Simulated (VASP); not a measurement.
# Si (Fd-3m) in VASP: single point with LDA

Aim: the single point of Si with LDA.

Everything below comes from runs of VASP 6.6.1. Logs are shortened: lines on timing, memory, paths and dates and some standing lists are left out, and cuts for length are marked.

### Step 1. The cell of the first run

It takes space group Fd-3m (No. 227, cubic). The conventional cell has a = 5.431 Å, b = 5.431 Å, c = 5.431 Å, α = 90.00°, β = 90.00°, γ = 90.00°. Si (site symmetry -43m) has 4 Si at 2.35 Å within 3.1 Å.

### Step 2. Single point, LDA

Input file INCAR:

```
SYSTEM = Si
  PREC = Accurate
  ENCUT = 500
  EDIFF = 1E-6
  ISMEAR = 0
  SIGMA = 0.01
  LREAL = .False.
  LASPH = .True.
  NELM = 120
  ALGO = Normal
  ISIF = 2
  LWAVE = .False.
  LCHARG = .True.
  GGA = CA
  LELF = .True.
  LVHAR = .True.
  NBANDS = 11
  GGA_COMPAT = .False.
```

Input file KPOINTS:

```
Automatic mesh
0
Gamma
  12 12 12
  0 0 0
```

Input file POSCAR:

```
Si
1.0
    0.0000000000      2.7155000000      2.7155000000
    2.7155000000      0.0000000000      2.7155000000
    2.7155000000      2.7155000000      0.0000000000
Si
2
Direct
    0.0000000000      0.0000000000      0.0000000000
    0.2500000000      0.2500000000      0.2500000000
```

Potentials or basis: VASP PAW LDA potentials, release 64 (Si).

Started as:

```sh
$ cat potpaw_LDA.64/Si/POTCAR > POTCAR
$ mpirun -np 1 vasp_std > vasp.out
```

OUTCAR:

```text
SYSTEM = Si
   PREC = Accurate
   ENCUT = 500
   EDIFF = 1E-6
   ISMEAR = 0
   LREAL = .False.
   LASPH = .True.
   NELM = 120
   ISIF = 2
   GGA = CA

 ion  position               nearest neighbor table
   1  0.000  0.000  0.000-   2 2.35   2 2.35   2 2.35   2 2.35
   2  0.250  0.250  0.250-   1 2.35   1 2.35   1 2.35   1 2.35

  LATTYP: Found a face centered cubic cell.
 ALAT       =     5.4310000000

  Lattice vectors:

 A1 = (   0.0000000000,   2.7155000000,   2.7155000000)
 A2 = (   2.7155000000,   0.0000000000,   2.7155000000)
 A3 = (   2.7155000000,   2.7155000000,   0.0000000000)

Analysis of symmetry for initial positions (statically):
=====================================================================
 Subroutine PRICEL returns:
 Original cell was already a primitive cell.

 Routine SETGRP: Setting up the symmetry group for a
 face centered cubic supercell.

 Subroutine GETGRP returns: Found 48 space group operations
 (whereof 24 operations were pure point group operations)
 out of a pool of 48 trial point group operations.

The static configuration has the point symmetry T_d .
 The point group associated with its full space group is O_h .

Analysis of symmetry for dynamics (positions and initial velocities):
=====================================================================
 Subroutine PRICEL returns:
 Original cell was already a primitive cell.

 Routine SETGRP: Setting up the symmetry group for a
 face centered cubic supercell.

 Subroutine GETGRP returns: Found 48 space group operations
 (whereof 24 operations were pure point group operations)
 out of a pool of 48 trial point group operations.

The dynamic configuration has the point symmetry T_d .
 The point group associated with its full space group is O_h .

 Subroutine INISYM returns: Found 48 space group operations
 (whereof 24 operations are pure point group operations),
 and found     1 'primitive' translations

----------------------------------------------------------------------------------------

                                     Primitive cell

  volume of cell :      40.0479

  direct lattice vectors                    reciprocal lattice vectors
     0.000000000  2.715500000  2.715500000    -0.184128153  0.184128153  0.184128153
     2.715500000  0.000000000  2.715500000     0.184128153 -0.184128153  0.184128153
     2.715500000  2.715500000  0.000000000     0.184128153  0.184128153 -0.184128153

  length of vectors
     3.840296929  3.840296929  3.840296929     0.318919316  0.318919316  0.318919316

  position of ions in fractional coordinates (direct lattice)
     0.000000000  0.000000000  0.000000000
     0.250000000  0.250000000  0.250000000

  ion indices of the primitive-cell ions
   primitive index   ion index
                 1           1
                 2           2

----------------------------------------------------------------------------------------

 KPOINTS: Automatic mesh

Automatic generation of k-mesh.
 Grid dimensions read from file:
 generate k-points for:   12   12   12

 Generating k-lattice:

  Cartesian coordinates                     Fractional coordinates (reciprocal lattice)
    -0.015344013  0.015344013  0.015344013     0.083333333  0.000000000  0.000000000
     0.015344013 -0.015344013  0.015344013     0.000000000  0.083333333  0.000000000
     0.015344013  0.015344013 -0.015344013     0.000000000  0.000000000  0.083333333

  Length of vectors
     0.026576610  0.026576610  0.026576610

  Shift w.r.t. Gamma in fractional coordinates (k-lattice)
     0.000000000  0.000000000  0.000000000

 Subroutine IBZKPT returns following result:
 ===========================================

 Found     72 irreducible k-points:

 Following reciprocal coordinates:
            Coordinates               Weight
  0.000000  0.000000  0.000000      1.000000
  0.083333  0.000000  0.000000      8.000000
  0.166667  0.000000  0.000000      8.000000
  0.250000  0.000000  0.000000      8.000000
  0.333333  0.000000  0.000000      8.000000
  0.416667  0.000000  0.000000      8.000000
[... 16 lines left out ...]
  0.500000  0.166667  0.000000     24.000000
 -0.416667  0.166667  0.000000     24.000000
 [... further k-points ...]
   k-points           NKPTS =     72   k-points in BZ     NKDIM =     72   number of bands    NBANDS=     11
   number of dos      NEDOS =    301   number of ions     NIONS =      2
   total plane-waves  NPLWV =  21952
   dimension x,y,z NGX =    28 NGY =   28 NGZ =   28
   dimension x,y,z NGXF=    56 NGYF=   56 NGZF=   56
   ions per type =               2
   NGX,Y,Z   is equivalent  to a cutoff of  12.12, 12.12, 12.12 a.u.
   NGXF,Y,Z  is equivalent  to a cutoff of  24.24, 24.24, 24.24 a.u.
 SYSTEM =  Si
   PREC   = accura    normal or accurate (medium, high low for compatibility)
   ISTART =      0    job   : 0-new  1-cont  2-samecut
   ICHARG =      2    charge: 1-file 2-atom 10-const
   ISPIN  =      1    spin polarized calculation?
   LNONCOLLINEAR =      F non collinear calculations
   LSORBIT =      F    spin-orbit coupling
   LASPH  =      T    aspherical Exc in radial PAW
   ENCUT  =  500.0 eV  36.75 Ry    6.06 a.u.   7.00  7.00  7.00*2*pi/ulx,y,z
   NELM   =    120;   NELMIN=  2; NELMDL= -5     # of ELM steps
   EDIFF  = 0.1E-05   stopping-criterion for ELM
   LREAL  =      F    real-space projection
   EDIFFG = 0.1E-04   stopping-criterion for IOM
   NSW    =      0    number of steps for IOM
   IBRION =     -1    ionic relax: 0-MD 1-quasi-New 2-CG
   NFREE  =      0    steps in history (QN), initial steepest desc. (CG)
   ISIF   =      2    stress and relaxation
   ISYM   =      2    0-nonsym 1-usesym 2-fastsym
   POTIM  = 0.5000    time-step for ionic-motion
   TEBEG  =    0.0;   TEEND  =   0.0 temperature during run
   PSTRESS=    0.0 pullay stress
   NELECT =       8.0000    total number of electrons
   NUPDOWN=      -1.0000    fix difference up-down
   EMIN   =  10.00;   EMAX   =-10.00  energy-range for DOS
   EFERMI =   0.00;   METHOD = LEGACY
   ISMEAR =     0;   SIGMA  =   0.01  broadening in eV -4-tet -1-fermi 0-gaus
   EFERMI_NEDOS =   21; number of points for ismear=-14 and -15
   IALGO  =     38    algorithm
   IMIX   =      4    mixing-type and parameters
     AMIX     =   0.40;   BMIX     =  1.00
     AMIX_MAG =   1.60;   BMIX_MAG =  1.00
  volume/ion in A,a.u.               =      20.02       135.13
  Fermi-wavevector in a.u.,A,eV,Ry     =   0.956999  1.808467 12.460868  0.915848
  Thomas-Fermi vector in A             =   2.085978
   LORBIT       =      0    0 simple, 1 ext, 2 COOP (PROOUT), +10 PAW based schemes
   GGA     = CA    functional components
   LHFCALC =     F    Hartree Fock is set to
   AEXX    =    0.0000 exact exchange contribution
   IVDW    =     0    specifies the selected vdW correction
   LEPSILON=     F    determine dielectric tensor
   LRPA    =     F    only Hartree local field effects (RPA)
 non-spin polarized calculation
 Gauss-broadening in eV      SIGMA  =   0.01
  energy-cutoff  :      500.00
  volume of cell :       40.05
 maximum number of plane-waves:      1036
   NGX = 13   NGY = 13   NGZ = 13

 number of electron       8.0000001 magnetization

 Free energy of the ion-electron system (eV)
  ---------------------------------------------------
  ext. energy  EPLUGINS =         0.00000000
  ---------------------------------------------------
  free energy    TOTEN  =       -11.91689705 eV

  energy without entropy =      -11.91689705  energy(sigma->0) =      -11.91689705

 E-fermi :   5.8481     XC(G=0):  -9.6051

 val. band max:        5.7679030240   @ k =   0.0000   0.0000   0.0000
 cond. band min:       6.2374363223   @ k =   0.4167   0.4167   0.0000
 fundamental gap:      0.4695332984
 Fermi energy:         5.8481412970

 k-point     1 :       0.0000    0.0000    0.0000
  band No.  band energies     occupation
      1      -6.1881      2.00000
      2       5.7679      2.00000
      3       5.7679      2.00000
      4       5.7679      2.00000
      5       8.2920      0.00000
      6       8.2920      0.00000
      7       8.2920      0.00000
      8       8.9751      0.00000
      9      13.4447      0.00000
     10      13.4955      0.00000
     11      13.4955      0.00000

 k-point     2 :       0.0833    0.0000    0.0000
  band No.  band energies     occupation
      1      -6.0971      2.00000
      2       4.8991      2.00000
      3       5.6238      2.00000
      4       5.6238      2.00000
      5       8.3105      0.00000
      6       8.5034      0.00000
      7       8.5034      0.00000
      8       9.6604      0.00000
      9      13.2126      0.00000
     10      13.2126      0.00000
     11      13.8394      0.00000

 k-point     3 :       0.1667    0.0000    0.0000
  band No.  band energies     occupation
      1      -5.8269      2.00000
      2       3.3724      2.00000
      3       5.3173      2.00000
      4       5.3173      2.00000
      5       8.0288      0.00000
      6       8.9380      0.00000
      7       8.9380      0.00000
      8      11.0848      0.00000
      9      12.8303      0.00000
     10      12.8303      0.00000
     11      14.6090      0.00000
[... 267 lines left out ...]
 k-point    23 :       0.5000    0.1667    0.0000
  band No.  band energies     occupation
      1      -3.6930      2.00000
      2      -0.8510      2.00000
      3       2.9736      2.00000
      4       3.9926      2.00000
      5       7.7212      0.00000
      6       9.7989      0.00000
      7      10.3409      0.00000
      8      12.0969      0.00000
      9      15.0277      0.00000
     10      16.1939      0.00000
     11      17.4144      0.00000

 k-point    24 :      -0.4167    0.1667    0.0000
  band No.  band energies     occupation
      1      -3.5775      2.00000
      2      -1.0119      2.00000
      3       2.7589      2.00000
      4       4.1773      2.00000
      5       7.8668      0.00000
      6       9.7481      0.00000
      7      10.1145      0.00000
      8      13.6363      0.00000
      9      14.1846      0.00000
     10      14.5025      0.00000
     11      16.7820      0.00000

 [... further k-points ...]

------------------------ aborting loop because EDIFF is reached ----------------------------------------

  FORCE on cell =-STRESS in cart. coord.  units (eV):
  Direction    XX          YY          ZZ          XY          YZ          ZX
  --------------------------------------------------------------------------------------
  -------------------------------------------------------------------------------------
  Total       -0.3650217     -0.3650217     -0.3650217     -0.0000000     -0.0000000      0.0000000
  in kB      -14.6032621    -14.6032621    -14.6032621     -0.0000000     -0.0000000      0.0000000
  external PRESSURE =     -14.6032621 kB  Pullay stress =       0.0000000 kB

 VOLUME and BASIS-vectors are now :
 -----------------------------------------------------------------------------
  energy-cutoff  :      500.00
  volume of cell :       40.05
      direct lattice vectors                 reciprocal lattice vectors
     0.000000000  2.715500000  2.715500000    -0.184128153  0.184128153  0.184128153
     2.715500000  0.000000000  2.715500000     0.184128153 -0.184128153  0.184128153
     2.715500000  2.715500000  0.000000000     0.184128153  0.184128153 -0.184128153

 POSITION                                       TOTAL-FORCE (eV/Angst)
 -----------------------------------------------------------------------------------
      0.00000      0.00000      0.00000         0.000000     -0.000000     -0.000000
      1.35775      1.35775      1.35775        -0.000000      0.000000      0.000000
 -----------------------------------------------------------------------------------
    total drift:                                0.000000      0.000000     -0.000000

  FREE ENERGIE OF THE ION-ELECTRON SYSTEM (eV)
  ---------------------------------------------------
  free  energy   TOTEN  =       -11.9168970546 eV

  energy  without entropy=      -11.9168970546  energy(sigma->0) =      -11.91689705
```

It took 19 s on 1 thread of Intel Xeon (Emerald Rapids), shared host; peak memory 0.14 GiB.

What came out:

```yaml
Free_energy: -11.9169 eV
Pressure: -1.5 GPa
Band_gap_on_the_k_mesh: 0.47 eV (least direct gap 2.52 eV)
```

Levels at points of the mesh, in eV from the valence-band top:
| k point | band 1 | band 2 | band 3 | band 4 | band 5 | band 6 | band 7 | band 8 |
| --- | --- | --- | --- | --- | --- | --- | --- | --- |
| (0.00, 0.00, 0.00) | -11.96 | 0.00 | 0.00 | 0.00 | 2.52 | 2.52 | 2.52 | 3.21 |
| (0.50, 0.00, 0.00) | -9.62 | -6.99 | -1.19 | -1.19 | 1.43 | 3.29 | 3.29 | 7.51 |
| (0.50, 0.50, 0.00) | -7.81 | -7.81 | -2.85 | -2.85 | 0.60 | 0.60 | 9.98 | 9.98 |
